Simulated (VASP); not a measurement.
# LiF (Fm-3m) in VASP: a series of runs

The runs below take LiF through elastic constants, with LDA.

Everything below comes from runs of VASP 6.6.1. Logs are shortened: lines on timing, memory, paths and dates and some standing lists are left out, and cuts for length are marked.

### 1 The cell of the first run

It takes space group Fm-3m (No. 225, cubic). Conventional cell: a = 3.743 Å, b = 3.743 Å, c = 3.743 Å, α = 90.00°, β = 90.00°, γ = 90.00°. Li (site symmetry m-3m) has 6 F at 1.87 Å within 2.5 Å. F (site symmetry m-3m) has 6 Li at 1.87 Å within 2.5 Å.

### 2 Elastic constants, LDA

INCAR

```
SYSTEM = LiF
ALGO     = Normal         ! electronic algorithm
EDIFF    = 1E-8           ! SCF threshold, eV
ENCUT    = 600            ! plane-wave cutoff, eV
GGA      = CA             ! functional
IBRION   = 6              ! ionic algorithm
ISIF     = 3              ! what is computed and relaxed
ISMEAR   = 0              ! smearing method
LASPH    = .True.         ! aspherical terms in the spheres
LCHARG   = .True.         ! write CHGCAR
LREAL    = .False.        ! projectors in reciprocal space
LWAVE    = .False.        ! write WAVECAR
NBANDS   = 12             ! bands
NELM     = 60             ! most SCF steps
NFREE    = 2            
NSW      = 1              ! ionic steps
POTIM    = 0.015          ! step
PREC     = Accurate       ! precision mode
SIGMA    = 0.01           ! smearing width, eV
```

KPOINTS

```
k-points
0
Gamma
  10 10 10
  0 0 0
```

POSCAR

```
LiF
1.0
    0.0000000000      1.8713115666      1.8713115666
    1.8713115666      0.0000000000      1.8713115666
    1.8713115666      1.8713115666      0.0000000000
Li F
1 1
Direct
    0.0000000000      0.0000000000      0.0000000000
    0.5000000000      0.5000000000      0.5000000000
```

Potentials or basis: VASP PAW LDA potentials, release 64 (Li_sv, F).

On the command line:

```
> cat potpaw_LDA.64/Li_sv/POTCAR potpaw_LDA.64/F/POTCAR > POTCAR
> mpirun -np 1 vasp_std > vasp.out
```

OUTCAR:

```text
SYSTEM = LiF
   EDIFF = 1E-8
   ENCUT = 600
   GGA = CA
   IBRION = 6
   ISIF = 3
   ISMEAR = 0
   LASPH = .True.
   LREAL = .False.
   NELM = 60
   NFREE = 2
   NSW = 1
   POTIM = 0.015
   PREC = Accurate

 ion  position               nearest neighbor table
   1  0.000  0.000  0.000-   2 1.87   2 1.87   2 1.87   2 1.87   2 1.87   2 1.87
   2  0.500  0.500  0.500-   1 1.87   1 1.87   1 1.87   1 1.87   1 1.87   1 1.87

  LATTYP: Found a face centered cubic cell.
 ALAT       =     3.7426231332

  Lattice vectors:

 A1 = (   0.0000000000,   1.8713115666,   1.8713115666)
 A2 = (   1.8713115666,   0.0000000000,   1.8713115666)
 A3 = (   1.8713115666,   1.8713115666,   0.0000000000)

Analysis of symmetry for initial positions (statically):
=====================================================================
 Subroutine PRICEL returns:
 Original cell was already a primitive cell.

 Routine SETGRP: Setting up the symmetry group for a
 face centered cubic supercell.

 Subroutine GETGRP returns: Found 48 space group operations
 (whereof 48 operations were pure point group operations)
 out of a pool of 48 trial point group operations.

The static configuration has the point symmetry O_h .

Analysis of symmetry for dynamics (positions and initial velocities):
=====================================================================
 Subroutine PRICEL returns:
 Original cell was already a primitive cell.

 Routine SETGRP: Setting up the symmetry group for a
 face centered cubic supercell.

 Subroutine GETGRP returns: Found 48 space group operations
 (whereof 48 operations were pure point group operations)
 out of a pool of 48 trial point group operations.

The dynamic configuration has the point symmetry O_h .

 Subroutine INISYM returns: Found 48 space group operations
[... 355 lines left out ...]
      6      11.3934      0.00000
      7      26.3455      0.00000
      8      26.3455      0.00000
      9      26.3904      0.00000
     10      26.6847      0.00000
     11      26.7271      0.00000
     12      26.7271      0.00000
[... 331 lines left out ...]
 k-point    24 :       0.4000    0.3000    0.0000
  band No.  band energies     occupation
      1     -39.0176      2.00000
      2     -19.1732      2.00000
      3      -2.8957      2.00000
      4      -0.9712      2.00000
      5      -0.8141      2.00000
      6      15.2299      0.00000
      7      17.9490      0.00000
      8      20.8923      0.00000
      9      22.4711      0.00000
     10      23.6244      0.00000
     11      38.8697      0.00000
     12      39.2361      0.00000

 [... further k-points ...]
[... 5 lines left out ...]
  --------------------------------------------------------------------------------------
  -------------------------------------------------------------------------------------
  Total        1.1766670      1.1701819      1.1701819      0.0000000      0.0000000      0.0000000
  in kB      143.8453561    143.0525679    143.0525679      0.0000000      0.0000000      0.0000000
  external PRESSURE =     143.3168306 kB  Pullay stress =       0.0000000 kB
[... 17 lines left out ...]
  FREE ENERGIE OF THE ION-ELECTRON SYSTEM (eV)
  ---------------------------------------------------
  free  energy   TOTEN  =       -10.4223704517 eV

  energy  without entropy=      -10.4223704517  energy(sigma->0) =      -10.42237045

 INTERNAL STRAIN TENSORS FROM STRAINED CELLS
 ============================================

 INTERNAL STRAIN TENSOR FOR ION    1 for displacements in x,y,z  (eV/Angst):
          X           Y           Z          XY          YZ          ZX
  --------------------------------------------------------------------------------
  x    -0.00000     0.00000    -0.00000     0.00000    -0.00000     0.00000
  y    -0.00000    -0.00000     0.00000     0.00000    -0.00000     0.00000
  z     0.00000    -0.00000    -0.00000    -0.00000     0.00000     0.00000

 INTERNAL STRAIN TENSORS FROM DISPLACED ATOMS
 ============================================

 INTERNAL STRAIN TENSOR FOR ION    1 for displacements in x,y,z  (eV/Angst):
          X           Y           Z          XY          YZ          ZX
  --------------------------------------------------------------------------------
  x     0.00000     0.00000     0.00000     0.00000     0.00000     0.00000
  y     0.00000     0.00000     0.00000     0.00000     0.00000     0.00000
  z     0.00000     0.00000     0.00000     0.00000     0.00000     0.00000

 INTERNAL STRAIN TENSOR FOR ION    2 for displacements in x,y,z  (eV/Angst):
          X           Y           Z          XY          YZ          ZX
  --------------------------------------------------------------------------------
  x     0.00000     0.00000     0.00000     0.00000     0.00000     0.00000
  y     0.00000     0.00000     0.00000     0.00000     0.00000     0.00000
  z     0.00000     0.00000     0.00000     0.00000     0.00000     0.00000

 Eigenvectors and eigenvalues of the dynamical matrix
 ----------------------------------------------------

   1 f  =   13.786055 THz    86.620341 2PiTHz  459.853312 cm-1    57.014519 meV
             X         Y         Z           dx          dy          dz
      0.000000  0.000000  0.000000     0.000000    0.854842    0.000000
      1.871312  1.871312  1.871312     0.000000   -0.518889    0.000000
[... 21 lines left out ...]
   6 f/i=    0.004458 THz     0.028010 2PiTHz    0.148703 cm-1     0.018437 meV
             X         Y         Z           dx          dy          dz
      0.000000  0.000000  0.000000     0.000000    0.000000   -0.518889
      1.871312  1.871312  1.871312     0.000000    0.000000   -0.854842

--------------------------------------------------------------------------------------------------------

 ELASTIC MODULI CONTR FROM IONIC RELAXATION (kBar)
 Direction    XX          YY          ZZ          XY          YZ          ZX
 --------------------------------------------------------------------------------
 XX           0.0000      0.0000      0.0000      0.0000      0.0000      0.0000
 YY           0.0000      0.0000      0.0000      0.0000      0.0000      0.0000
 ZZ           0.0000      0.0000      0.0000      0.0000      0.0000      0.0000
 XY           0.0000      0.0000      0.0000      0.0000      0.0000      0.0000
 YZ           0.0000      0.0000      0.0000      0.0000      0.0000      0.0000
 ZX           0.0000      0.0000      0.0000      0.0000      0.0000      0.0000
 --------------------------------------------------------------------------------

 TOTAL ELASTIC MODULI (kBar)
 Direction    XX          YY          ZZ          XY          YZ          ZX
 --------------------------------------------------------------------------------
 XX        2690.0763    580.1125    580.1125     -0.0000      0.0000      0.0000
 YY         580.1125   2690.0763    580.1125      0.0000     -0.0000      0.0000
 ZZ         580.1125    580.1125   2690.0763      0.0000      0.0000      0.0000
 XY          -0.0000      0.0000      0.0000    812.8820      0.0000     -0.0000
 YZ           0.0000     -0.0000      0.0000      0.0000    812.8820     -0.0000
 ZX           0.0000      0.0000      0.0000     -0.0000     -0.0000    812.8820
 --------------------------------------------------------------------------------
```

It took 5.7 min on 1 thread of Intel Xeon 8259CL, shared host; peak memory 0.2 GiB.

Results:

```yaml
Elastic_constants_C11_C12_C44: 283, 72, 81 GPa
Voigt_bulk_modulus: 143 GPa
Highest_phonon_frequency_at_Γ_LO-TO_splitting_left_out: 460 cm⁻¹
```

Phonon frequencies in cm⁻¹ (negative: imaginary):
```
              q point        frequencies
(0.000, 0.000, 0.000)  0 0 0 460 460 460
```

Elastic tensor in Voigt notation (GPa, in the Cartesian axes of the cell as first typed):
```
283  72  72   0   0   0
 72 283  72   0   0   0
 72  72 283   0   0   0
  0   0   0  81   0   0
  0   0   0   0  81   0
  0   0   0   0   0  81
```

Clamped-ion elastic tensor (GPa):
```
283  72  72   0   0   0
 72 283  72   0   0   0
 72  72 283   0   0   0
  0   0   0  81   0   0
  0   0   0   0  81   0
  0   0   0   0   0  81
```

Pressure term: the cell is under a pressure of 14.3 GPa, the mean of the first three numbers on OUTCAR's first "in kB" line. That line isn't among those quoted here. With IBRION = 6, VASP's tables follow a convention in which the nine constants of the upper-left block (C11, C12, …, C33) lack the cell's pressure, while stability, moduli and sound speeds follow from the slopes of stress against strain, which include it. So 14.3 GPa was added to those nine, and the others, such as C44, are unchanged. That makes C11 283 GPa in place of 269, and the Voigt bulk modulus 143 GPa in place of 128. The table in the OUTCAR excerpt is as VASP printed it.

Caveat: the cell is under stress, which shifts elastic constants; the cutoff is under 1.25 times the usual one of these potentials, so pressure, stress and relaxed cells hold a basis-set (Pulay) error.

### 3 Elastic constants, LDA

This run uses another cell than the first one, of 6.80 Å³/atom.

INCAR

```
  PREC = Accurate
  ENCUT = 600
  EDIFF = 1E-8
  ISMEAR = 0
  SIGMA = 0.01
  LREAL = F
  LASPH = T
  NELM = 80
  ALGO = Normal
  ISIF = 3
  LWAVE = F
  LCHARG = F
  NBANDS = 12
  IBRION = 6
  NFREE = 2
  POTIM = 0.015
  NSW = 1
```

KPOINTS

```
Automatic mesh
0
Gamma
  10 10 10
```

POSCAR

```
LiF
1.0
    0.0000000000      1.8942113018      1.8942113018
    1.8942113018      0.0000000000      1.8942113018
    1.8942113018      1.8942113018      0.0000000000
Li F
1 1
Direct
    0.0000000000      0.0000000000      0.0000000000
    0.5000000000      0.5000000000      0.5000000000
```

Potentials or basis: VASP PAW LDA potentials, release 64 (Li_sv, F).

On the command line:

```
> cat potpaw_LDA.64/Li_sv/POTCAR potpaw_LDA.64/F/POTCAR > POTCAR
> mpirun -np 1 vasp_std > vasp.out
```

Wall time 6.1 min (1 thread of Intel Xeon 8259CL, shared host); peak memory 0.21 GiB.

The run converged. Its results:

```yaml
Elastic_constants_C11_C12_C44: 242, 64, 77 GPa
Voigt_bulk_modulus: 124 GPa
Highest_phonon_frequency_at_Γ_LO-TO_splitting_left_out: 426 cm⁻¹
```

Phonon frequencies in cm⁻¹ (negative: imaginary):
| q point | frequencies |
| --- | --- |
| (0.000, 0.000, 0.000) | 0 0 0 426 426 426 |

Elastic tensor in Voigt notation (GPa, in the Cartesian axes of the cell as first typed):
```
242  64  64   0   0   0
 64 242  64   0   0   0
 64  64 242   0   0   0
  0   0   0  77   0   0
  0   0   0   0  77   0
  0   0   0   0   0  77
```

Clamped-ion elastic tensor (GPa):
```
242  64  64   0   0   0
 64 242  64   0   0   0
 64  64 242   0   0   0
  0   0   0  77   0   0
  0   0   0   0  77   0
  0   0   0   0   0  77
```

Pressure term: here the cell is under a pressure of 9.3 GPa, so 9.3 GPa was added to the nine constants of the upper-left block (C11, C12, …, C33). That makes C11 242 GPa in place of 233, and the Voigt bulk modulus 124 GPa in place of 114.

Caveat: the cell is under stress, which shifts elastic constants; the cutoff is under 1.25 times the usual one of these potentials, so pressure, stress and relaxed cells hold a basis-set (Pulay) error.

### 4 Elastic constants, LDA

This run uses another cell than the first one, of 6.97 Å³/atom.

INCAR

```
SYSTEM = LiF
ALGO = Normal
EDIFF = 1E-8
ENCUT = 600
GGA = CA
IBRION = 6
ISIF = 3
ISMEAR = 0
LASPH = .TRUE.
LCHARG = .FALSE.
LREAL = .FALSE.
LWAVE = .FALSE.
NBANDS = 12
NELM = 60
NFREE = 2
NSW = 1
POTIM = 0.015
PREC = Accurate
SIGMA = 0.01
```

KPOINTS

```
k-points
0
G
  10 10 10
  0 0 0
```

POSCAR

```
LiF
1.0
    0.0000000000      1.9099111853      1.9099111853
    1.9099111853      0.0000000000      1.9099111853
    1.9099111853      1.9099111853      0.0000000000
Li F
1 1
Direct
    0.0000000000      0.0000000000      0.0000000000
    0.5000000000      0.5000000000      0.5000000000
```

Potentials or basis: VASP PAW LDA potentials, release 64 (Li_sv, F).

On the command line:

```
> cat potpaw_LDA.64/Li_sv/POTCAR potpaw_LDA.64/F/POTCAR > POTCAR
> mpirun -np 1 vasp_std > vasp.out
```

OUTCAR:

```text
SYSTEM = LiF
   EDIFF = 1E-8
   ENCUT = 600
   GGA = CA
   IBRION = 6
   ISIF = 3
   ISMEAR = 0
   LASPH = .TRUE.
   LREAL = .FALSE.
   NELM = 60
   NFREE = 2
   NSW = 1
   POTIM = 0.015
   PREC = Accurate

 ion  position               nearest neighbor table
   1  0.000  0.000  0.000-   2 1.91   2 1.91   2 1.91   2 1.91   2 1.91   2 1.91
   2  0.500  0.500  0.500-   1 1.91   1 1.91   1 1.91   1 1.91   1 1.91   1 1.91

  LATTYP: Found a face centered cubic cell.
 ALAT       =     3.8198223706

  Lattice vectors:

 A1 = (   0.0000000000,   1.9099111853,   1.9099111853)
 A2 = (   1.9099111853,   0.0000000000,   1.9099111853)
 A3 = (   1.9099111853,   1.9099111853,   0.0000000000)

Analysis of symmetry for initial positions (statically):
=====================================================================
 Subroutine PRICEL returns:
 Original cell was already a primitive cell.

 Routine SETGRP: Setting up the symmetry group for a
 face centered cubic supercell.

 Subroutine GETGRP returns: Found 48 space group operations
 (whereof 48 operations were pure point group operations)
 out of a pool of 48 trial point group operations.

The static configuration has the point symmetry O_h .

Analysis of symmetry for dynamics (positions and initial velocities):
=====================================================================
 Subroutine PRICEL returns:
[... 737 lines left out ...]
      7      25.1966      0.00000
      8      25.1966      0.00000
      9      25.2827      0.00000
     10      25.3540      0.00000
     11      25.4379      0.00000
     12      25.4379      0.00000
[... 374 lines left out ...]
  FREE ENERGIE OF THE ION-ELECTRON SYSTEM (eV)
  ---------------------------------------------------
  free  energy   TOTEN  =       -10.4797899574 eV

  energy  without entropy=      -10.4797899574  energy(sigma->0) =      -10.47978996

 INTERNAL STRAIN TENSORS FROM STRAINED CELLS
 ============================================

 INTERNAL STRAIN TENSOR FOR ION    1 for displacements in x,y,z  (eV/Angst):
          X           Y           Z          XY          YZ          ZX
  --------------------------------------------------------------------------------
  x    -0.00000     0.00000     0.00000    -0.00000    -0.00000     0.00000
  y    -0.00000     0.00000    -0.00000     0.00000     0.00000     0.00000
  z     0.00000    -0.00000     0.00000     0.00000     0.00000     0.00000

 INTERNAL STRAIN TENSORS FROM DISPLACED ATOMS
 ============================================

 INTERNAL STRAIN TENSOR FOR ION    1 for displacements in x,y,z  (eV/Angst):
          X           Y           Z          XY          YZ          ZX
  --------------------------------------------------------------------------------
  x     0.00000     0.00000     0.00000     0.00000     0.00000     0.00000
  y     0.00000     0.00000     0.00000     0.00000     0.00000     0.00000
  z     0.00000     0.00000     0.00000     0.00000     0.00000     0.00000

 INTERNAL STRAIN TENSOR FOR ION    2 for displacements in x,y,z  (eV/Angst):
          X           Y           Z          XY          YZ          ZX
  --------------------------------------------------------------------------------
  x     0.00000     0.00000     0.00000     0.00000     0.00000     0.00000
  y     0.00000     0.00000     0.00000     0.00000     0.00000     0.00000
  z     0.00000     0.00000     0.00000     0.00000     0.00000     0.00000

 Eigenvectors and eigenvalues of the dynamical matrix
 ----------------------------------------------------

   1 f  =   12.121735 THz    76.163109 2PiTHz  404.337567 cm-1    50.131447 meV
             X         Y         Z           dx          dy          dz
      0.000000  0.000000  0.000000     0.855068    0.000000    0.000000
      1.909911  1.909911  1.909911    -0.518515    0.000000    0.000000
[... 21 lines left out ...]
   6 f/i=    0.009216 THz     0.057906 2PiTHz    0.307412 cm-1     0.038114 meV
             X         Y         Z           dx          dy          dz
      0.000000  0.000000  0.000000    -0.488169    0.174563    0.008757
      1.909911  1.909911  1.909911    -0.805026    0.287866    0.014441

--------------------------------------------------------------------------------------------------------

 ELASTIC MODULI CONTR FROM IONIC RELAXATION (kBar)
 Direction    XX          YY          ZZ          XY          YZ          ZX
 --------------------------------------------------------------------------------
 XX           0.0000      0.0000      0.0000      0.0000      0.0000      0.0000
 YY           0.0000      0.0000      0.0000      0.0000      0.0000      0.0000
 ZZ           0.0000      0.0000      0.0000      0.0000      0.0000      0.0000
 XY           0.0000      0.0000      0.0000      0.0000      0.0000      0.0000
 YZ           0.0000      0.0000      0.0000      0.0000      0.0000      0.0000
 ZX           0.0000      0.0000      0.0000      0.0000      0.0000      0.0000
 --------------------------------------------------------------------------------

 TOTAL ELASTIC MODULI (kBar)
 Direction    XX          YY          ZZ          XY          YZ          ZX
 --------------------------------------------------------------------------------
 XX        2100.1720    533.1677    533.1677      0.0000      0.0000     -0.0000
 YY         533.1677   2100.1720    533.1677      0.0000     -0.0000     -0.0000
 ZZ         533.1677    533.1677   2100.1720     -0.0000      0.0000      0.0000
 XY           0.0000      0.0000     -0.0000    744.9363      0.0000     -0.0000
 YZ           0.0000     -0.0000      0.0000      0.0000    744.9363      0.0000
 ZX          -0.0000     -0.0000      0.0000     -0.0000      0.0000    744.9363
 --------------------------------------------------------------------------------
```

OSZICAR:

```text
N       E                     dE             d eps       ncg     rms          rms(c)
DAV:   1     0.352990359503E+02    0.35299E+02   -0.60088E+03  1136   0.958E+02
DAV:   2    -0.991062880113E+01   -0.45210E+02   -0.44260E+02  1396   0.206E+02
DAV:   3    -0.109695859320E+02   -0.10590E+01   -0.10568E+01  1472   0.275E+01
DAV:   4    -0.109764657853E+02   -0.68799E-02   -0.68796E-02  1264   0.248E+00
[... 170 lines left out ...]
DAV:   4    -0.104797889052E+02    0.47739E-04   -0.17769E-04  2976   0.133E-01    0.118E-02
DAV:   5    -0.104797903122E+02   -0.14070E-05   -0.17417E-05  2764   0.334E-02    0.771E-03
DAV:   6    -0.104797899826E+02    0.32967E-06   -0.68759E-07  3000   0.921E-03    0.121E-03
DAV:   7    -0.104797899585E+02    0.24017E-07   -0.18645E-07  2904   0.373E-03    0.420E-04
DAV:   8    -0.104797899574E+02    0.10957E-08   -0.51547E-09  1448   0.676E-04
  17 F= -.10479790E+02 E0= -.10479790E+02  d E =0.000000E+00
```

stdout:

```text
POSCAR found type information on POSCAR LiF
 POSCAR found :  2 types and       2 ions
 scaLAPACK will be used
 LDA part: xc-table for (Slater(with rela. corr.)+CA(PZ))
 , standard interpolation
 POSCAR, INCAR and KPOINTS ok, starting setup
 FFT: planning ... GRIDC
 FFT: planning ... GRID_SOFT
 FFT: planning ... GRID
 WAVECAR not read
 entering main loop
 Found     2 degrees of freedom:
 Adding 6 more for cell shape distortion
 Finite differences POTIM= 0.01500 DOF=   8
 bond charge predicted
 Finite differences progress:
 bond charge predicted
 Finite differences progress:
 bond charge predicted
 Finite differences progress:
 bond charge predicted
 Finite differences progress:
 bond charge predicted
 Finite differences progress:
 bond charge predicted
 Finite differences progress:
 bond charge predicted
 Finite differences progress:
 bond charge predicted
 Finite differences progress:
 bond charge predicted
 Finite differences progress:
 bond charge predicted
 Finite differences progress:
 bond charge predicted
 Finite differences progress:
 bond charge predicted
 Finite differences progress:
 bond charge predicted
 Finite differences progress:
 bond charge predicted
 Finite differences progress:
 bond charge predicted
 Finite differences progress:
 bond charge predicted
 Finite differences progress:
```

Run time: 5.8 min. Hardware: 1 thread of Intel Xeon 8259CL, shared host; peak memory 0.21 GiB.

Results:

| Item | Value |
| --- | --- |
| Elastic constants C11, C12, C44 | 216, 60, 74 GPa |
| Voigt bulk modulus | 112 GPa |
| Highest phonon frequency at Γ, LO-TO splitting left out | 404 cm⁻¹ |

Phonon frequencies in cm⁻¹ (negative: imaginary):
```
              q point        frequencies
(0.000, 0.000, 0.000)  0 0 0 404 404 404
```

Elastic tensor in Voigt notation (GPa, in the Cartesian axes of the cell as first typed):
```
216  60  60   0   0   0
 60 216  60   0   0   0
 60  60 216   0   0   0
  0   0   0  74   0   0
  0   0   0   0  74   0
  0   0   0   0   0  74
```

Clamped-ion elastic tensor (GPa):
```
216  60  60   0   0   0
 60 216  60   0   0   0
 60  60 216   0   0   0
  0   0   0  74   0   0
  0   0   0   0  74   0
  0   0   0   0   0  74
```

Pressure term: here the cell is under a pressure of 6.3 GPa, so 6.3 GPa was added to the nine constants of the upper-left block (C11, C12, …, C33). That makes C11 216 GPa in place of 210, and the Voigt bulk modulus 112 GPa in place of 106. The table in the OUTCAR excerpt is as VASP printed it.

Caveat: the cell is under stress, which shifts elastic constants; the cutoff is under 1.25 times the usual one of these potentials, so pressure, stress and relaxed cells hold a basis-set (Pulay) error.
